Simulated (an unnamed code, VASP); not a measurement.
## InSe in VASP and in the unnamed code

INCAR

```
  ALGO = Normal
  EDIFF = 1E-6
  ENCUT = 520
  GGA = PE
  ISIF = 2
  ISMEAR = 0
  LASPH = True
  LCHARG = False
  LREAL = False
  LWAVE = False
  NBANDS = 27
  NELM = 80
  PREC = Accurate
  SIGMA = 0.05
```

Contents of KPOINTS:

```
k-points
0
Gamma
  8 8 6
```

File POSCAR:

```
InSe
1.0
    5.6444789343     -2.0142225252     -0.2480310495
    5.6444789343      2.0142225252     -0.2480310495
   -1.7399783792      0.0000000000      5.7153682198
In Se
2 2
Direct
    0.8758951401      0.8999067711      0.0533034054
    0.1000932289      0.1241048599      0.9466965946
    0.6837848324      0.6488736946      0.6952062322
    0.3511263054      0.3162151676      0.3047937678
```

Input for the unnamed code:

```yaml
crystal:
  lattice:
    - [5.6444789343, -2.0142225252, -0.2480310495]
    - [5.6444789343, 2.0142225252, -0.2480310495]
    - [-1.7399783792, 0.0, 5.7153682198]
  atoms:
    - { symbol: In, position: [0.8758951401, 0.8999067711, 0.0533034054] }
    - { symbol: In, position: [0.1000932289, 0.1241048599, 0.9466965946] }
    - { symbol: Se, position: [0.6837848324, 0.6488736946, 0.6952062322] }
    - { symbol: Se, position: [0.3511263054, 0.3162151676, 0.3047937678] }
basis:
  ecutwfc: 420
kpoints:
  mp_grid: { grid: [8, 8, 6] }
hamiltonian:
  xc: pbe
  pseudopotentials: { kind: paw, paw: { folder: soft_1 } }
scf:
  occupations: { method: gaussian, width: 0.05 }
output:
  forces: true
  stress: true
  eigenvalues: true
```

Change from the starting cell: mode 9 frozen in at -0.072 Å, strain +e along z and -e/2 along x and y +0.0467.

Alike in both runs: task single point; functional PBE; k mesh 8 × 8 × 6; occupations gaussian, width 0.05 eV; no spin polarisation.

|  | VASP | unnamed code |
| --- | --- | --- |
| version | VASP 6.6.1 | unnamed code |
| potentials or method | VASP PAW PBE potentials, release 64 (In_d, Se) | scalar-relativistic, plane waves, PAW |
| plane-wave cutoff (eV) | 520 | 420 |
| valence electrons in the cell | 38 | 58 |

```tsv
	VASP	unnamed code	unnamed code less VASP
gap on the k mesh at the Fermi level (eV)	1.22	1.22	+0.007
least direct gap on the mesh (eV)	1.34	1.35	+0.006
pressure (GPa)	0.6	0.6	-0.04
traceless stress, the component that is largest in VASP (GPa)	-0.63	-0.63	-0.007
rms of the force components (eV/Å)	0.262	0.261	-0.0009
```

Atom by atom the forces differ by 0.008 eV/Å (rms over components). VASP's potentials hold 38 valence electrons a cell and the unnamed code's 58, so a difference there can come from the potentials and not from the codes.

Time and hardware:

- unnamed code: 41 s of wall time on 2 threads of an Arm Neoverse N1, started by `dft run input.yaml --threads 2 --pin off --max-ram 4096MiB --backend cpu --events-out ev --progress --plain --runs-dir out`.

Each run was timed once on a host shared with other jobs, which can slow it. A time includes anything else that the run computed. The unnamed code was a development build. These times show the scale of the cost.
